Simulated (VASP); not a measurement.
# WC (rocksalt type) (Fm-3m) in VASP: single point with PBEsol

Aim: the single point of WC (rocksalt type) with PBEsol.

All numbers are computed with VASP 6.6.1; they aren't measurements. Logs are shortened: lines on timing, memory, paths and dates and some standing lists are left out, and cuts for length are marked.

### Step 1. The cell of the first run

The structure is cubic, space group Fm-3m (No. 225). Conventional cell: a = 3.895 Å, b = 3.895 Å, c = 3.895 Å, α = 90.00°, β = 90.00°, γ = 90.00°. Within 2.6 Å of W (site symmetry m-3m) lie 6 C at 1.95 Å. C (site symmetry m-3m) has 6 W at 1.95 Å within 2.6 Å.

### Step 2. Single point, PBEsol (7.39 Å³/atom)

File INCAR:

```
SYSTEM = WC
PREC     = Accurate       ! precision mode
ENCUT    = 600            ! plane-wave cutoff, eV
EDIFF    = 1E-6           ! SCF threshold, eV
ISMEAR   = -1             ! smearing method
SIGMA    = 0.1            ! smearing width, eV
LREAL    = .FALSE.        ! projectors in reciprocal space
LASPH    = .TRUE.         ! aspherical terms in the spheres
NELM     = 120            ! most SCF steps
ALGO     = Normal         ! electronic algorithm
ISIF     = 2              ! what is computed and relaxed
LWAVE    = .FALSE.        ! write WAVECAR
LCHARG   = .TRUE.         ! write CHGCAR
GGA      = PS             ! functional
LELF     = .TRUE.         ! ELF
LVHAR    = .TRUE.       
NBANDS   = 16             ! bands
GGA_COMPAT= .FALSE.
```

File KPOINTS:

```
regular mesh
0
G
  15 15 15
  0 0 0
```

File POSCAR:

```
WC
1.0
    0.0000000000      1.9474959663      1.9474959663
    1.9474959663      0.0000000000      1.9474959663
    1.9474959663      1.9474959663      0.0000000000
W C
1 1
Direct
    0.0000000000      0.0000000000      0.0000000000
    0.5000000000      0.5000000000      0.5000000000
```

Potentials or basis: VASP PAW PBE potentials, release 64 (W_sv, C).

On the command line:

```
$ cat potpaw_PBE.64/W_sv/POTCAR potpaw_PBE.64/C/POTCAR > POTCAR
$ mpirun -np 1 vasp_std > vasp.out
```

OUTCAR:

```text
SYSTEM = WC
   PREC = Accurate
   ENCUT = 600
   EDIFF = 1E-6
   ISMEAR = -1
   LREAL = .FALSE.
   LASPH = .TRUE.
   NELM = 120
   ISIF = 2
   GGA = PS

 ion  position               nearest neighbor table
   1  0.000  0.000  0.000-   2 1.95   2 1.95   2 1.95   2 1.95   2 1.95   2 1.95
   2  0.500  0.500  0.500-   1 1.95   1 1.95   1 1.95   1 1.95   1 1.95   1 1.95

  LATTYP: Found a face centered cubic cell.
 ALAT       =     3.8949919326

  Lattice vectors:

 A1 = (   0.0000000000,   1.9474959663,   1.9474959663)
 A2 = (   1.9474959663,   0.0000000000,   1.9474959663)
 A3 = (   1.9474959663,   1.9474959663,   0.0000000000)

Analysis of symmetry for initial positions (statically):
=====================================================================
 Subroutine PRICEL returns:
 Original cell was already a primitive cell.

 Routine SETGRP: Setting up the symmetry group for a
 face centered cubic supercell.

 Subroutine GETGRP returns: Found 48 space group operations
 (whereof 48 operations were pure point group operations)
 out of a pool of 48 trial point group operations.

The static configuration has the point symmetry O_h .

Analysis of symmetry for dynamics (positions and initial velocities):
=====================================================================
 Subroutine PRICEL returns:
 Original cell was already a primitive cell.

 Routine SETGRP: Setting up the symmetry group for a
 face centered cubic supercell.

 Subroutine GETGRP returns: Found 48 space group operations
 (whereof 48 operations were pure point group operations)
 out of a pool of 48 trial point group operations.

The dynamic configuration has the point symmetry O_h .

 Subroutine INISYM returns: Found 48 space group operations
 (whereof 48 operations are pure point group operations),
 and found     1 'primitive' translations

----------------------------------------------------------------------------------------

                                     Primitive cell

  volume of cell :      14.7727

  direct lattice vectors                    reciprocal lattice vectors
     0.000000000  1.947495966  1.947495966    -0.256739941  0.256739941  0.256739941
     1.947495966  0.000000000  1.947495966     0.256739941 -0.256739941  0.256739941
     1.947495966  1.947495966  0.000000000     0.256739941  0.256739941 -0.256739941

  length of vectors
     2.754175208  2.754175208  2.754175208     0.444686623  0.444686623  0.444686623

  position of ions in fractional coordinates (direct lattice)
[... 78 lines left out ...]
   NELM   =    120;   NELMIN=  2; NELMDL= -5     # of ELM steps
   EDIFF  = 0.1E-05   stopping-criterion for ELM
   LREAL  =      F    real-space projection
   EDIFFG = 0.1E-04   stopping-criterion for IOM
   NSW    =      0    number of steps for IOM
   IBRION =     -1    ionic relax: 0-MD 1-quasi-New 2-CG
   NFREE  =      0    steps in history (QN), initial steepest desc. (CG)
   ISIF   =      2    stress and relaxation
   ISYM   =      2    0-nonsym 1-usesym 2-fastsym
   POTIM  = 0.5000    time-step for ionic-motion
   TEBEG  =    0.0;   TEEND  =   0.0 temperature during run
   PSTRESS=    0.0 pullay stress
   NELECT =      18.0000    total number of electrons
   NUPDOWN=      -1.0000    fix difference up-down
   EMIN   =  10.00;   EMAX   =-10.00  energy-range for DOS
   EFERMI =   0.00;   METHOD = LEGACY
   ISMEAR =    -1;   SIGMA  =   0.10  broadening in eV -4-tet -1-fermi 0-gaus
   EFERMI_NEDOS =   21; number of points for ismear=-14 and -15
   IALGO  =     38    algorithm
   IMIX   =      4    mixing-type and parameters
     AMIX     =   0.40;   BMIX     =  1.00
     AMIX_MAG =   1.60;   BMIX_MAG =  1.00
  volume/ion in A,a.u.               =       7.39        49.85
  Fermi-wavevector in a.u.,A,eV,Ry     =   1.748554  3.304288 41.599021  3.057442
  Thomas-Fermi vector in A             =   2.819639
   LORBIT       =      0    0 simple, 1 ext, 2 COOP (PROOUT), +10 PAW based schemes
   GGA     = PS    functional components
   LHFCALC =     F    Hartree Fock is set to
   AEXX    =    0.0000 exact exchange contribution
   IVDW    =     0    specifies the selected vdW correction
   LEPSILON=     F    determine dielectric tensor
   LRPA    =     F    only Hartree local field effects (RPA)
 non-spin polarized calculation
  energy-cutoff  :      600.00
  volume of cell :       14.77
 maximum number of plane-waves:       531
 NGX is ok and might be reduce to    24

 number of electron      18.0000002 magnetization

 Free energy of the ion-electron system (eV)
  ---------------------------------------------------
  ext. energy  EPLUGINS =         0.00000000
  ---------------------------------------------------
  free energy    TOTEN  =       -19.47138654 eV

  energy without entropy =      -19.45076410  energy(sigma->0) =      -19.46107532

 E-fermi :  18.3529     XC(G=0): -15.9190

 val. band max:       18.3407623496   @ k =  -0.4000   0.2667   0.1333
 cond. band min:      18.3793875960   @ k =  -0.3333   0.3333   0.1333
 fundamental gap:      0.0386252464
 Fermi energy:        18.3529204501

 k-point     1 :       0.0000    0.0000    0.0000
  band No.  band energies     occupation
      1     -56.8960      2.00000
      2     -20.6978      2.00000
      3     -20.6978      2.00000
      4     -20.6978      2.00000
      5      -0.4857      2.00000
      6      13.9765      2.00000
[... 433 lines left out ...]
      3     -20.8822      2.00000
      4     -20.8582      2.00000
      5       1.2053      2.00000
      6      10.2234      2.00000
[... 8 lines left out ...]
     15      31.3501      0.00000
     16      41.5664      0.00000

 [... further k-points ...]

------------------------ aborting loop because EDIFF is reached ----------------------------------------

  FORCE on cell =-STRESS in cart. coord.  units (eV):
  Direction    XX          YY          ZZ          XY          YZ          ZX
  --------------------------------------------------------------------------------------
  -------------------------------------------------------------------------------------
  Total       24.0343114     24.0343114     24.0343114      0.0000000      0.0000000      0.0000000
  in kB     2606.6490962   2606.6490962   2606.6490962      0.0000000      0.0000000      0.0000000
  external PRESSURE =    2606.6490962 kB  Pullay stress =       0.0000000 kB

 VOLUME and BASIS-vectors are now :
 -----------------------------------------------------------------------------
  energy-cutoff  :      600.00
  volume of cell :       14.77
      direct lattice vectors                 reciprocal lattice vectors
     0.000000000  1.947495966  1.947495966    -0.256739941  0.256739941  0.256739941
     1.947495966  0.000000000  1.947495966     0.256739941 -0.256739941  0.256739941
     1.947495966  1.947495966  0.000000000     0.256739941  0.256739941 -0.256739941

 POSITION                                       TOTAL-FORCE (eV/Angst)
 -----------------------------------------------------------------------------------
      0.00000      0.00000      0.00000         0.000000      0.000000      0.000000
      1.94750      1.94750      1.94750        -0.000000     -0.000000     -0.000000
 -----------------------------------------------------------------------------------
    total drift:                                0.000000     -0.000000     -0.000000

  FREE ENERGIE OF THE ION-ELECTRON SYSTEM (eV)
  ---------------------------------------------------
  free  energy   TOTEN  =       -19.4713865431 eV

  energy  without entropy=      -19.4507641017  energy(sigma->0) =      -19.46107532
```

stdout:

```text
POSCAR found type information on POSCAR W C
 POSCAR found :  2 types and       2 ions
 scaLAPACK will be used
 -----------------------------------------------------------------------------
|                                                                             |
|                                                                             |
|     You enforced a specific xc type in the INCAR file but a different       |
|     I HOPE YOU KNOW WHAT YOU ARE DOING!                                     |
|                                                                             |
 -----------------------------------------------------------------------------

 LDA part: xc-table for (Slater+PW92), standard interpolation
 POSCAR, INCAR and KPOINTS ok, starting setup
 FFT: planning ... GRIDC
 FFT: planning ... GRID_SOFT
 FFT: planning ... GRID
 WAVECAR not read
 entering main loop
```

Wall time 23 s (1 thread of Intel Xeon 8481C, shared host); peak memory 0.17 GiB.

What came out:

```
Free energy            : -19.4714 eV
Pressure               : 260.7 GPa
Band gap on the k mesh : zero (bands 9 and 10 overlap by 5.11 eV)
```

Caveat: the cell stands under pressure; the PAW data sets were made with another functional, which shifts forces and pressure a little; spin-orbit coupling is left out, which moves the levels of the heavy elements.

The gap in the log of VASP goes by the Fermi energy; the results here count the filled bands.